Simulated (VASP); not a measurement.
# Se (Pmc2_1) in VASP: single point with PBE

Aim: the single point of Se with PBE.

Everything below comes from runs of VASP 6.6.1. Logs are shortened: lines on timing, memory, paths and dates and some standing lists are left out, and cuts for length are marked.

## 1. The cell of the first run

Symmetry: Pmc2_1, No. 26, orthorhombic system. The conventional cell has a = 2.723 Å, b = 5.479 Å, c = 10.860 Å, α = 90.00°, β = 90.00°, γ = 90.00°. Se (site symmetry m) has 6 Se at 2.72 to 2.78 Å within 3.6 Å. Within 3.6 Å of Se (site symmetry m) lie 5 Se at 2.72 to 3.25 Å. Se (site symmetry m) has 5 Se at 2.72 to 3.25 Å within 3.6 Å.

## 2. Single point, PBE

The input, INCAR:

```
SYSTEM = Se
PREC     = Accurate       ! precision mode
ENCUT    = 500            ! plane-wave cutoff, eV
EDIFF    = 1E-6           ! SCF threshold, eV
ISMEAR   = 0              ! smearing method
SIGMA    = 0.1            ! smearing width, eV
LREAL    = .FALSE.        ! projectors in reciprocal space
LASPH    = .TRUE.         ! aspherical terms in the spheres
NELM     = 120            ! most SCF steps
ALGO     = Normal         ! electronic algorithm
ISIF     = 2              ! what is computed and relaxed
LWAVE    = .FALSE.        ! write WAVECAR
LCHARG   = .TRUE.         ! write CHGCAR
GGA      = PE             ! functional
LELF     = .TRUE.         ! ELF
LVHAR    = .TRUE.       
NBANDS   = 27             ! bands
GGA_COMPAT= .FALSE.
```

The input, KPOINTS:

```
Automatic mesh
0
G
  6 4 2
  0 0 0
```

The input, POSCAR:

```
Se
1.0
    2.7233539842      0.0000000000      0.0000000000
    0.0000000000      5.4791042595      0.0000000000
    0.0000000000      0.0000000000     10.8597158428
Se
6
Direct
    0.5000000000      0.5609347407      0.5069309223
    0.5000000000      0.4390652593      0.0069309223
    0.5000000000      0.9447954375      0.9848553451
    0.5000000000      0.0552045625      0.4848553451
    0.5000000000      0.5587246881      0.7578948856
    0.5000000000      0.4412753119      0.2578948856
```

Potentials or basis: VASP PAW PBE potentials, release 64 (Se).

Launch:

```bash
> cat potpaw_PBE.64/Se/POTCAR > POTCAR
> mpirun -np 1 vasp_std > vasp.out
```

OUTCAR:

```text
SYSTEM = Se
   PREC = Accurate
   ENCUT = 500
   EDIFF = 1E-6
   ISMEAR = 0
   LREAL = .FALSE.
   LASPH = .TRUE.
   NELM = 120
   ISIF = 2
   GGA = PE

 ion  position               nearest neighbor table
   1  0.500  0.561  0.507-   4 2.72   5 2.73   4 2.78   6 2.78
   2  0.500  0.439  0.007-   3 2.72   6 2.73   3 2.78   5 2.78
   3  0.500  0.945  0.985-   2 2.72   2 2.78
   4  0.500  0.055  0.485-   1 2.72   1 2.78
   5  0.500  0.559  0.758-   1 2.73   2 2.78
   6  0.500  0.441  0.258-   2 2.73   1 2.78

  LATTYP: Found a simple orthorhombic cell.
 ALAT       =     2.7233539842
 B/A-ratio  =     2.0118957327
 C/A-ratio  =     3.9876255183

  Lattice vectors:

 A1 = (   2.7233539842,   0.0000000000,   0.0000000000)
 A2 = (   0.0000000000,   5.4791042595,   0.0000000000)
 A3 = (   0.0000000000,   0.0000000000,  10.8597158428)

Analysis of symmetry for initial positions (statically):
=====================================================================
 Subroutine PRICEL returns:
 Original cell was already a primitive cell.

 Routine SETGRP: Setting up the symmetry group for a
 simple orthorhombic supercell.

 Subroutine GETGRP returns: Found  4 space group operations
 (whereof  2 operations were pure point group operations)
 out of a pool of  8 trial point group operations.

The static configuration has the point symmetry C_1h.
 The point group associated with its full space group is C_2v.

Analysis of symmetry for dynamics (positions and initial velocities):
=====================================================================
 Subroutine PRICEL returns:
 Original cell was already a primitive cell.

 Routine SETGRP: Setting up the symmetry group for a
 simple orthorhombic supercell.

 Subroutine GETGRP returns: Found  4 space group operations
 (whereof  2 operations were pure point group operations)
 out of a pool of  8 trial point group operations.

The dynamic configuration has the point symmetry C_1h.
 The point group associated with its full space group is C_2v.

 Subroutine INISYM returns: Found  4 space group operations
 (whereof  2 operations are pure point group operations),
 and found     1 'primitive' translations

----------------------------------------------------------------------------------------

                                     Primitive cell

  volume of cell :     162.0437

  direct lattice vectors                    reciprocal lattice vectors
     2.723353984  0.000000000  0.000000000     0.367194278  0.000000000  0.000000000
     0.000000000  5.479104259  0.000000000     0.000000000  0.182511584  0.000000000
     0.000000000  0.000000000 10.859715843     0.000000000  0.000000000  0.092083441

  length of vectors
     2.723353984  5.479104259 10.859715843     0.367194278  0.182511584  0.092083441

  position of ions in fractional coordinates (direct lattice)
     0.500000000  0.560934741  0.506930922
     0.500000000  0.439065259  0.006930922
     0.500000000  0.944795437  0.984855345
     0.500000000  0.055204563  0.484855345
     0.500000000  0.558724688  0.757894886
     0.500000000  0.441275312  0.257894886

  ion indices of the primitive-cell ions
   primitive index   ion index
                 1           1
                 2           2
                 3           3
                 4           4
                 5           5
                 6           6

----------------------------------------------------------------------------------------

 KPOINTS: Automatic mesh

Automatic generation of k-mesh.
 Grid dimensions read from file:
 generate k-points for:    6    4    2

 Generating k-lattice:

  Cartesian coordinates                     Fractional coordinates (reciprocal lattice)
     0.061199046  0.000000000  0.000000000     0.166666667  0.000000000  0.000000000
     0.000000000  0.045627896  0.000000000     0.000000000  0.250000000  0.000000000
     0.000000000  0.000000000  0.046041720     0.000000000  0.000000000  0.500000000

  Length of vectors
     0.061199046  0.045627896  0.046041720

  Shift w.r.t. Gamma in fractional coordinates (k-lattice)
     0.000000000  0.000000000  0.000000000

 Subroutine IBZKPT returns following result:
 ===========================================

 Found     24 irreducible k-points:

 Following reciprocal coordinates:
            Coordinates               Weight
  0.000000  0.000000  0.000000      1.000000
  0.166667  0.000000  0.000000      2.000000
  0.333333  0.000000  0.000000      2.000000
  0.500000  0.000000  0.000000      1.000000
  0.000000  0.250000  0.000000      2.000000
  0.166667  0.250000  0.000000      4.000000
[... 16 lines left out ...]
  0.333333  0.500000  0.500000      2.000000
  0.500000  0.500000  0.500000      1.000000
   k-points           NKPTS =     24   k-points in BZ     NKDIM =     24   number of bands    NBANDS=     27
   number of dos      NEDOS =    301   number of ions     NIONS =      6
   total plane-waves  NPLWV =  64000
   dimension x,y,z NGX =    20 NGY =   40 NGZ =   80
   dimension x,y,z NGXF=    40 NGYF=   80 NGZF=  160
   ions per type =               6
   NGX,Y,Z   is equivalent  to a cutoff of  12.21, 12.14, 12.25 a.u.
   NGXF,Y,Z  is equivalent  to a cutoff of  24.42, 24.27, 24.49 a.u.
 SYSTEM =  Se
   PREC   = accura    normal or accurate (medium, high low for compatibility)
   ISTART =      0    job   : 0-new  1-cont  2-samecut
   ICHARG =      2    charge: 1-file 2-atom 10-const
   ISPIN  =      1    spin polarized calculation?
   LNONCOLLINEAR =      F non collinear calculations
   LSORBIT =      F    spin-orbit coupling
   LASPH  =      T    aspherical Exc in radial PAW
   ENCUT  =  500.0 eV  36.75 Ry    6.06 a.u.   4.97  9.99 19.80*2*pi/ulx,y,z
   NELM   =    120;   NELMIN=  2; NELMDL= -5     # of ELM steps
   EDIFF  = 0.1E-05   stopping-criterion for ELM
   LREAL  =      F    real-space projection
   EDIFFG = 0.1E-04   stopping-criterion for IOM
   NSW    =      0    number of steps for IOM
   IBRION =     -1    ionic relax: 0-MD 1-quasi-New 2-CG
   NFREE  =      0    steps in history (QN), initial steepest desc. (CG)
   ISIF   =      2    stress and relaxation
   ISYM   =      2    0-nonsym 1-usesym 2-fastsym
   POTIM  = 0.5000    time-step for ionic-motion
   TEBEG  =    0.0;   TEEND  =   0.0 temperature during run
   PSTRESS=    0.0 pullay stress
   NELECT =      36.0000    total number of electrons
   NUPDOWN=      -1.0000    fix difference up-down
   EMIN   =  10.00;   EMAX   =-10.00  energy-range for DOS
   EFERMI =   0.00;   METHOD = LEGACY
   ISMEAR =     0;   SIGMA  =   0.10  broadening in eV -4-tet -1-fermi 0-gaus
   EFERMI_NEDOS =   21; number of points for ismear=-14 and -15
   IALGO  =     38    algorithm
   IMIX   =      4    mixing-type and parameters
     AMIX     =   0.40;   BMIX     =  1.00
     AMIX_MAG =   1.60;   BMIX_MAG =  1.00
  volume/ion in A,a.u.               =      27.01       182.25
  Fermi-wavevector in a.u.,A,eV,Ry     =   0.991513  1.873687 13.375853  0.983097
  Thomas-Fermi vector in A             =   2.123259
   LORBIT       =      0    0 simple, 1 ext, 2 COOP (PROOUT), +10 PAW based schemes
   GGA     = PE    functional components
   LHFCALC =     F    Hartree Fock is set to
   AEXX    =    0.0000 exact exchange contribution
   IVDW    =     0    specifies the selected vdW correction
   LEPSILON=     F    determine dielectric tensor
   LRPA    =     F    only Hartree local field effects (RPA)
 non-spin polarized calculation
 Gauss-broadening in eV      SIGMA  =   0.10
  energy-cutoff  :      500.00
  volume of cell :      162.04
 maximum number of plane-waves:      4152
 NGX is ok and might be reduce to    20

 number of electron      36.0000002 magnetization

 Free energy of the ion-electron system (eV)
  ---------------------------------------------------
  ext. energy  EPLUGINS =         0.00000000
  ---------------------------------------------------
  free energy    TOTEN  =       -19.60598598 eV

  energy without entropy =      -19.60151121  energy(sigma->0) =      -19.60374860

 E-fermi :   2.8396     XC(G=0):  -8.8272

 val. band max:        2.5520152389   @ k =   0.1667   0.2500   0.0000
 cond. band min:       2.8989144989   @ k =   0.3333   0.5000   0.5000
 fundamental gap:      0.3468992600
 Fermi energy:         2.8395689728

 k-point     1 :       0.0000    0.0000    0.0000
  band No.  band energies     occupation
      1     -13.0784      2.00000
      2     -12.6746      2.00000
      3     -11.3950      2.00000
      4     -10.8726      2.00000
      5     -10.1332      2.00000
      6      -9.7571      2.00000
[... 19 lines left out ...]
     26       7.6471      0.00000
     27       9.5591      0.00000

 k-point     2 :       0.1667    0.0000    0.0000
  band No.  band energies     occupation
      1     -12.6307      2.00000
      2     -12.2279      2.00000
      3     -10.9434      2.00000
      4     -10.4213      2.00000
      5      -9.6811      2.00000
      6      -9.3031      2.00000
[... 19 lines left out ...]
     26       8.1310      0.00000
     27       9.9760      0.00000

 k-point     3 :       0.3333    0.0000    0.0000
  band No.  band energies     occupation
      1     -11.4512      2.00000
      2     -11.0516      2.00000
      3      -9.7451      2.00000
      4      -9.2216      2.00000
      5      -8.4755      2.00000
      6      -8.0883      2.00000
[... 19 lines left out ...]
     26       8.3842      0.00000
     27       8.8480      0.00000

 k-point     4 :       0.5000    0.0000    0.0000
  band No.  band energies     occupation
      1     -10.5565      2.00000
      2     -10.1602      2.00000
      3      -8.8203      2.00000
      4      -8.2914      2.00000
      5      -7.5333      2.00000
      6      -7.1303      2.00000
[... 19 lines left out ...]
     26       7.0524      0.00000
     27       7.1086      0.00000
[... 516 lines left out ...]
      4     -10.9482      2.00000
      5     -10.1815      2.00000
      6     -10.1815      2.00000
[... 19 lines left out ...]
     26       9.5298      0.00000
     27      10.5018      0.00000

 k-point    23 :       0.3333    0.5000    0.5000
  band No.  band energies     occupation
      1     -10.8289      2.00000
      2     -10.8289      2.00000
      3      -9.7507      2.00000
      4      -9.7507      2.00000
      5      -8.9834      2.00000
      6      -8.9834      2.00000
[... 19 lines left out ...]
     26       9.3593      0.00000
     27       9.8787      0.00000

 k-point    24 :       0.5000    0.5000    0.5000
  band No.  band energies     occupation
      1      -9.9381      2.00000
      2      -9.9381      2.00000
      3      -8.8272      2.00000
      4      -8.8272      2.00000
      5      -8.0550      2.00000
      6      -8.0550      2.00000
[... 19 lines left out ...]
     26       7.6919      0.00000
     27       8.2680      0.00000

------------------------ aborting loop because EDIFF is reached ----------------------------------------

  FORCE on cell =-STRESS in cart. coord.  units (eV):
  Direction    XX          YY          ZZ          XY          YZ          ZX
  --------------------------------------------------------------------------------------
  -------------------------------------------------------------------------------------
  Total        3.0807413     -2.8206204     -2.8875639      0.0000000      0.0000000      0.0000000
  in kB       30.4602660    -27.8883678    -28.5502603      0.0000000      0.0000000      0.0000000
  external PRESSURE =      -8.6594540 kB  Pullay stress =       0.0000000 kB

 VOLUME and BASIS-vectors are now :
 -----------------------------------------------------------------------------
  energy-cutoff  :      500.00
  volume of cell :      162.04
      direct lattice vectors                 reciprocal lattice vectors
     2.723353984  0.000000000  0.000000000     0.367194278  0.000000000  0.000000000
     0.000000000  5.479104259  0.000000000     0.000000000  0.182511584  0.000000000
     0.000000000  0.000000000 10.859715843     0.000000000  0.000000000  0.092083441

 POSITION                                       TOTAL-FORCE (eV/Angst)
 -----------------------------------------------------------------------------------
      1.36168      3.07342      5.50513         0.000000     -0.009434      0.093113
      1.36168      2.40568      0.07527         0.000000      0.009434      0.093113
      1.36168      5.17663     10.69525         0.000000      0.147802      0.077730
      1.36168      0.30247      5.26539         0.000000     -0.147802      0.077730
      1.36168      3.06131      8.23052         0.000000     -0.104859     -0.170843
      1.36168      2.41779      2.80067         0.000000      0.104859     -0.170843
 -----------------------------------------------------------------------------------
    total drift:                                0.000000      0.000000     -0.000127

  FREE ENERGIE OF THE ION-ELECTRON SYSTEM (eV)
  ---------------------------------------------------
  free  energy   TOTEN  =       -19.6059859845 eV

  energy  without entropy=      -19.6015112137  energy(sigma->0) =      -19.60374860
```

Wall time 80 s (1 thread of Intel Xeon 8481C, shared host); peak memory 0.26 GiB.

Results:

```yaml
Free_energy: -19.6060 eV
Pressure: -0.9 GPa
Largest_force: 0.200 eV/Å
Band_gap_on_the_k_mesh: zero (bands 18 and 19 overlap by 3.81 eV)
```

Forces in eV/Å, atoms in the order of the input:
```
Se   0.000 -0.009  0.093
Se   0.000  0.009  0.093
Se   0.000  0.148  0.078
Se   0.000 -0.148  0.078
Se   0.000 -0.105 -0.171
Se   0.000  0.105 -0.171
```

Caveat: the k points lie up to 0.38 Å⁻¹ apart, too coarse for converged energies and pressures of a metal.

The gap in the log of VASP goes by the Fermi energy; the results here count the filled bands.